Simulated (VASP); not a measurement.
AlGa3N4, 8 atoms in the cell. It takes space group Cmm2 (No. 35, orthorhombic). Conventional cell: a = 6.324 Å, b = 6.324 Å, c = 4.472 Å, α = 90.00°, β = 90.00°, γ = 90.00°. Within 2.5 Å of Al (site symmetry mm2) lie 4 N at 1.89 Å. Ga (site symmetry mm2) has 4 N at 1.90 to 2.00 Å within 2.5 Å. Ga (site symmetry 2) has 4 N at 1.95 Å within 2.6 Å. N (site symmetry m) has 1 Al at 1.89 Å and 3 Ga at 1.90 to 1.95 Å within 2.5 Å. N (site symmetry m) has 1 Al at 1.89 Å and 3 Ga at 1.95 to 2.00 Å within 2.5 Å.  This cell differs from its parent crystal: atom 2 (Ga) moved +0.087 Å along Cartesian [0 0 1].

* Program: VASP 6.6.1
* Task: single point
* Functional: r2SCAN
* Potentials or basis: VASP PAW PBE potentials, release 64 (Al, Ga_d, N)
* Cutoff: 520 eV
* k mesh: 6 × 6 × 6
* Occupations: gaussian, width 0.05 eV
* Spin: no spin polarisation
* Dipole correction: no
* Further INCAR settings: ALGO = Normal; EDIFF = 1e-07; NBANDS = 41

Potentials or basis: VASP PAW PBE potentials, release 64 (Al, Ga_d, N).

Run with:

```bash
$ cat potpaw_PBE.64/Al/POTCAR potpaw_PBE.64/Ga_d/POTCAR potpaw_PBE.64/N/POTCAR > POTCAR
$ cp INCAR.step1 INCAR
$ mpirun -np 1 vasp_std > vasp.out
$ cp INCAR.step2 INCAR
$ mpirun -np 1 vasp_std > vasp.out
```

Hardware: 1 thread of Intel(R) Xeon(R) 6975P-C (Granite Rapids) (shared host).

Task: Estimate the wall time of this run.

Result: Wall time 4.5 min on 1 thread of Intel(R) Xeon(R) 6975P-C (Granite Rapids) (shared host), peak memory 0.31 GiB. Counts: k points 52.
